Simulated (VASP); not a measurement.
Crystal: Be2SeO2.

```
Be Se O
1.0
     2.75000    0.00000    0.00000
    -1.37500    2.38157    0.00000
     0.00000    0.00000    8.86000
Be Se O
2 1 2
Direct
  0.66667 0.33333 0.24900
  0.33333 0.66667 0.00000
  0.33333 0.66667 0.75000
  0.66667 0.33333 0.43600
  0.33333 0.66667 0.18700
```

| Item | Value |
| --- | --- |
| Program | VASP 6.6.1 |
| Task | relaxation of cell and atoms |
| Functional | PBE |
| Potentials or basis | VASP PAW PBE potentials, release 64 (Be, Se, O) |
| Cutoff | 600 eV |
| k mesh | 7 × 7 × 2 |
| Occupations | gaussian, width 0.2 eV |
| Spin | no spin polarisation |

At the start: pressure -2.3 GPa; volume 11.61 Å³/atom.

Task: How do energy, volume and symmetry change on relaxing?

Result: Over 30 steps the energy falls by 198.2 meV/atom and the volume is 10.98 Å³/atom (-5.4 %); space group P3m1 (No. 156, to 0.1 Å) before and after.

The path:
| step | energy change (eV) | largest force (eV/Å) | pressure (GPa) | volume (Å³) |
| --- | --- | --- | --- | --- |
| 1 | 0.0000 | 2.3420 | -2.27 | 58.03 |
| 2 | -0.4486 | 2.8689 | 9.60 | 56.51 |
| 3 | -0.5171 | 1.3189 | 5.11 | 56.89 |
| 4 | -0.6453 | 0.8956 | 0.73 | 59.55 |
| 5 | -0.6507 | 1.1052 | -0.21 | 60.35 |
| 6 | -0.6800 | 0.9839 | -1.88 | 62.20 |
| 7 | -0.6944 | 0.6944 | -1.44 | 61.53 |
| 8 | -0.7215 | 0.5046 | -1.06 | 61.04 |
| 9 | -0.7452 | 1.0534 | 0.12 | 59.99 |
| 10 | -0.7555 | 0.9319 | -0.14 | 59.84 |
| 11 | -0.7793 | 0.6002 | -0.88 | 59.38 |
| 12 | -0.8037 | 0.2507 | -2.10 | 58.47 |
| 13 | -0.8386 | 0.9442 | -3.57 | 56.68 |
| 14 | -0.5751 | 3.3654 | 2.82 | 53.16 |
| 15 | -0.8536 | 0.9685 | -3.34 | 56.35 |
| 16 | -0.9150 | 1.1088 | -2.51 | 54.74 |
| 17 | -0.9099 | 1.1044 | -3.34 | 55.41 |
| 18 | -0.9193 | 1.1146 | -3.00 | 55.06 |
| 19 | -0.9277 | 1.0243 | -2.02 | 54.61 |
| 20 | -0.9278 | 1.0337 | -2.13 | 54.66 |
| 21 | -0.9398 | 0.9588 | -1.82 | 54.61 |
| 22 | -0.9683 | 0.7056 | -0.85 | 54.49 |
| 23 | -0.9860 | 0.1870 | 1.47 | 54.24 |
| 24 | -0.9872 | 0.2140 | 0.92 | 54.29 |
| 25 | -0.9873 | 0.1932 | 0.99 | 54.29 |
| 26 | -0.9882 | 0.1581 | 0.85 | 54.37 |
| 27 | -0.9901 | 0.0845 | 0.42 | 54.63 |
| 28 | -0.9898 | 0.1626 | -0.39 | 55.14 |
| 29 | -0.9907 | 0.0913 | 0.05 | 54.85 |
| 30 | -0.9909 | 0.0374 | 0.01 | 54.89 |

Final structure:
```yaml
crystal:
  lattice:
    - [2.89177, 0.00000, 0.00000]
    - [-1.44589, 2.50435, 0.00000]
    - [0.00000, 0.00000, 7.57933]
  atoms:
    - { symbol: Be, position: [0.66667, 0.33333, 0.27628] }
    - { symbol: Be, position: [0.33333, 0.66667, 0.98976] }
    - { symbol: Se, position: [0.33333, 0.66667, 0.69333] }
    - { symbol: O, position: [0.66667, 0.33333, 0.47540] }
    - { symbol: O, position: [0.33333, 0.66667, 0.18723] }
```

Caveat: the k points lie up to 0.41 Å⁻¹ apart in the final cell, too coarse for converged energies and pressures of a metal; the relaxation stopped at a loose force limit of 0.08 eV/Å, so its end isn't a converged minimum.

The PBE cell relaxation behind this (5 atoms in its input) took 7.8 min of wall time on one MPI rank of Intel Xeon (Emerald Rapids). Launch command: `mpirun -np 1 vasp_std > vasp.out`. The host was shared with other jobs.
